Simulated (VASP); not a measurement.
# TeWSe in VASP: a series of runs, part 2 of 2

VASP 6.6.1. The steps go on from the part before.

## Step 4: Single point, PBE+D3(BJ)

This run uses another cell than the first one.

Contents of INCAR:

```
SYSTEM = TeWSe
PREC = Accurate
ENCUT = 400
EDIFF = 1E-6
ISMEAR = 0
SIGMA = 0.01
LREAL = .FALSE.
LASPH = .TRUE.
NELM = 120
ALGO = Normal
ISIF = 2
LWAVE = .FALSE.
LCHARG = .FALSE.
LDIPOL = .TRUE.
IDIPOL = 3
DIPOL = 0.5 0.5 0.500
GGA = PE
IVDW = 12
NBANDS = 20
GGA_COMPAT = .FALSE.
NELMDL = -8
```

Contents of KPOINTS:

```
Automatic mesh
0
G
  12 12 1
  0 0 0
```

Contents of POSCAR:

```
TeWSe
1.0
    3.5080000000      0.0000000000      0.0000000000
   -1.7540000000      3.0380171165      0.0000000000
    0.0000000000      0.0000000000     32.0000000000
W Se Te
1 1 1
Direct
    0.0000000000      0.0000000000      0.5031408310
    0.3333333333      0.6666666667      0.5525703582
    0.6666666667      0.3333333333      0.4440703582
```

Potentials or basis: VASP PAW PBE potentials, release 64 (W_sv, Se, Te).

Run with:

```
> cat potpaw_PBE.64/W_sv/POTCAR potpaw_PBE.64/Se/POTCAR potpaw_PBE.64/Te/POTCAR > POTCAR
> mpirun -np 1 vasp_std > vasp.out
```

OUTCAR:

```text
SYSTEM = TeWSe
   PREC = Accurate
   ENCUT = 400
   EDIFF = 1E-6
   ISMEAR = 0
   LREAL = .FALSE.
   LASPH = .TRUE.
   NELM = 120
   ISIF = 2
   GGA = PE
   IVDW = 12
   NELMDL = -8
 IVDW          = 12

 ion  position               nearest neighbor table
   1  0.000  0.000  0.503-   2 2.57   2 2.57   2 2.57   3 2.77   3 2.77   3 2.77
   2  0.333  0.667  0.553-   1 2.57   1 2.57   1 2.57
   3  0.667  0.333  0.444-   1 2.77   1 2.77   1 2.77

  LATTYP: Found a hexagonal cell.
 ALAT       =     3.5080000000
 C/A-ratio  =     9.1220068415

  Lattice vectors:

 A1 = (   3.5080000000,   0.0000000000,   0.0000000000)
 A2 = (  -1.7540000000,   3.0380171165,   0.0000000000)
 A3 = (   0.0000000000,   0.0000000000,  32.0000000000)

Analysis of symmetry for initial positions (statically):
=====================================================================
 Subroutine PRICEL returns:
 Original cell was already a primitive cell.

 Routine SETGRP: Setting up the symmetry group for a
 hexagonal supercell.

 Subroutine GETGRP returns: Found  6 space group operations
 (whereof  6 operations were pure point group operations)
 out of a pool of 24 trial point group operations.

The static configuration has the point symmetry C_3v.

Analysis of symmetry for dynamics (positions and initial velocities):
=====================================================================
 Subroutine PRICEL returns:
 Original cell was already a primitive cell.

 Routine SETGRP: Setting up the symmetry group for a
 hexagonal supercell.

 Subroutine GETGRP returns: Found  6 space group operations
 (whereof  6 operations were pure point group operations)
 out of a pool of 24 trial point group operations.

The dynamic configuration has the point symmetry C_3v.

 Subroutine INISYM returns: Found  6 space group operations
 (whereof  6 operations are pure point group operations),
 and found     1 'primitive' translations

----------------------------------------------------------------------------------------

[... 112 lines left out ...]
   LORBIT       =      0    0 simple, 1 ext, 2 COOP (PROOUT), +10 PAW based schemes
   GGA     = PE    functional components
   LHFCALC =     F    Hartree Fock is set to
   AEXX    =    0.0000 exact exchange contribution
   IVDW    =    12    specifies the selected vdW correction
   LEPSILON=     F    determine dielectric tensor
   LRPA    =     F    only Hartree local field effects (RPA)
 non-spin polarized calculation
 Gauss-broadening in eV      SIGMA  =   0.01
  energy-cutoff  :      400.00
  volume of cell :      341.04
 maximum number of plane-waves:      6236
 NGX is ok and might be reduce to    24
   NGX = 11   NGY = 11   NGZ =105

 number of electron      25.9999993 magnetization

 dipolmoment           0.000000      0.000000      0.030706 electrons x Angstroem

 Free energy of the ion-electron system (eV)
  ---------------------------------------------------
  ext. energy  EPLUGINS =         0.00000000
  ---------------------------------------------------
  free energy    TOTEN  =       -19.79382980 eV

  energy without entropy =      -19.79361555  energy(sigma->0) =      -19.79372268

 E-fermi :  -1.6533     XC(G=0):  -2.5435

 val. band max:       -1.9478801140   @ k =   0.3333   0.2500   0.0000
 cond. band min:      -1.6502692260   @ k =   0.2500   0.2500   0.0000
 fundamental gap:      0.2976108880
 Fermi energy:        -1.6533149279

 k-point     1 :       0.0000    0.0000    0.0000
  band No.  band energies     occupation
      1     -76.6242      2.00000
      2     -40.8227      2.00000
      3     -40.8227      2.00000
      4     -40.7201      2.00000
      5     -16.3864      2.00000
      6     -14.8676      2.00000
[... 426 lines left out ...]
     19       4.5788      0.00000
     20       4.7601      0.00000

------------------------ aborting loop because EDIFF is reached ----------------------------------------

 vacuum level on the upper side and lower side of the slab       (xc-potential included)         0.248        -0.263

 Edisp (eV)   -1.02744

 E8    (eV) :    -0.5029

  FORCE on cell =-STRESS in cart. coord.  units (eV):
  Direction    XX          YY          ZZ          XY          YZ          ZX
  --------------------------------------------------------------------------------------
  -------------------------------------------------------------------------------------
  Total      -2.51310    -2.51310    -0.33769    -0.00000     0.00000     0.00000
  in kB     -11.80650   -11.80650    -1.58647    -0.00000     0.00000     0.00000
  external pressure =       -8.40 kB  Pullay stress =        0.00 kB

 VOLUME and BASIS-vectors are now :
 -----------------------------------------------------------------------------
  energy-cutoff  :      400.00
  volume of cell :      341.04
      direct lattice vectors                 reciprocal lattice vectors
     3.508000000  0.000000000  0.000000000     0.285062714  0.164581035  0.000000000
    -1.754000000  3.038017116  0.000000000     0.000000000  0.329162069  0.000000000
     0.000000000  0.000000000 32.000000000     0.000000000  0.000000000  0.031250000

 POSITION                                       TOTAL-FORCE (eV/Angst)
 -----------------------------------------------------------------------------------
      0.00000      0.00000     16.10051         0.000000     -0.000000      0.045809
     -0.00000      2.02534     17.68225        -0.000000      0.000000     -0.115701
      1.75400      1.01267     14.21025         0.000000     -0.000000      0.069892
 -----------------------------------------------------------------------------------
    total drift:                                0.000000     -0.000000     -0.000194

  FREE ENERGIE OF THE ION-ELECTRON SYSTEM (eV)
  ---------------------------------------------------
  free  energy   TOTEN  =       -20.8212717884 eV

  energy  without entropy=      -20.8210575352  energy(sigma->0) =      -20.82116466

 vacuum level on the upper side and lower side of the slab         2.644         2.123
```

OSZICAR:

```text
N       E                     dE             d eps       ncg     rms          rms(c)
DAV:   1     0.141199412856E+03    0.14120E+03   -0.11195E+04   968   0.773E+02
DAV:   2    -0.599491202855E+01   -0.14719E+03   -0.14282E+03  1044   0.182E+02
DAV:   3    -0.204556915779E+02   -0.14461E+02   -0.14328E+02  1112   0.542E+01
[... 18 lines left out ...]
DAV:  22    -0.197938092103E+02   -0.23412E-04   -0.37465E-07   816   0.254E-03    0.173E-03
DAV:  23    -0.197938225022E+02   -0.13292E-04   -0.32519E-07   764   0.149E-03    0.137E-03
DAV:  24    -0.197938272304E+02   -0.47282E-05   -0.10190E-07   732   0.120E-03    0.313E-04
DAV:  25    -0.197938289159E+02   -0.16855E-05   -0.24676E-08   632   0.476E-04    0.377E-04
DAV:  26    -0.197938298049E+02   -0.88902E-06   -0.12357E-08   632   0.346E-04
   1 F= -.20821272E+02 E0= -.20821165E+02  d E =-.214253E-03
```

Wall time 1.7 min (1 thread of Intel Xeon 8481C, shared host); peak memory 0.38 GiB.

Results:

```yaml
Free_energy: -20.8213 eV
Largest_force: 0.116 eV/Å
Band_gap_on_the_k_mesh: zero (bands 13 and 14 overlap by 0.08 eV)
Dispersion_energy_per_atom: -0.342 eV
```

Forces in eV/Å, atoms in the order of the input:
```
W    0.000  0.000  0.046
Se   0.000  0.000 -0.116
Te   0.000  0.000  0.070
```

Levels at points of the mesh, in eV from the Fermi level:
| k point | band 10 | band 11 | band 12 | band 13 | band 14 | band 15 | band 16 | band 17 |
| --- | --- | --- | --- | --- | --- | --- | --- | --- |
| (0.00, 0.00, 0.00) | -3.16 | -0.95 | -0.95 | -0.91 | 0.27 | 0.27 | 2.96 | 3.29 |
| (0.50, 0.00, 0.00) | -3.75 | -3.09 | -1.93 | -1.53 | 0.72 | 1.19 | 2.29 | 3.10 |

Caveat: spin-orbit coupling is left out, which moves the levels of the heavy elements.

## Step 5: The runs side by side

```csv
cell,gap on the mesh (eV),largest force (eV/Å)
"a = 3.341, b = 3.341, c = 32.000 Å, angles 90.0, 90.0, 120.0°, 3 atoms, atomic positions A",0.12,0.60
"a = 3.174, b = 3.174, c = 32.000 Å, angles 90.0, 90.0, 120.0°, 3 atoms, atomic positions B",0.32,0.12
"a = 3.508, b = 3.508, c = 32.000 Å, angles 90.0, 90.0, 120.0°, 3 atoms, atomic positions C",none,0.12
```

Alike in all rows: task single point; level PBE+D3(BJ); potentials or basis VASP PAW PBE potentials, release 64 (W_sv, Se, Te); no spin polarisation; k mesh 12 × 12 × 1; cutoff (eV) 400; smearing gaussian 0.01 eV.

Caveats: spin-orbit coupling is left out, which moves the levels of the heavy elements.

Absolute energies hang on the potentials; compare differences alone.

The gap in the log of VASP goes by the Fermi energy; the results here count the filled bands.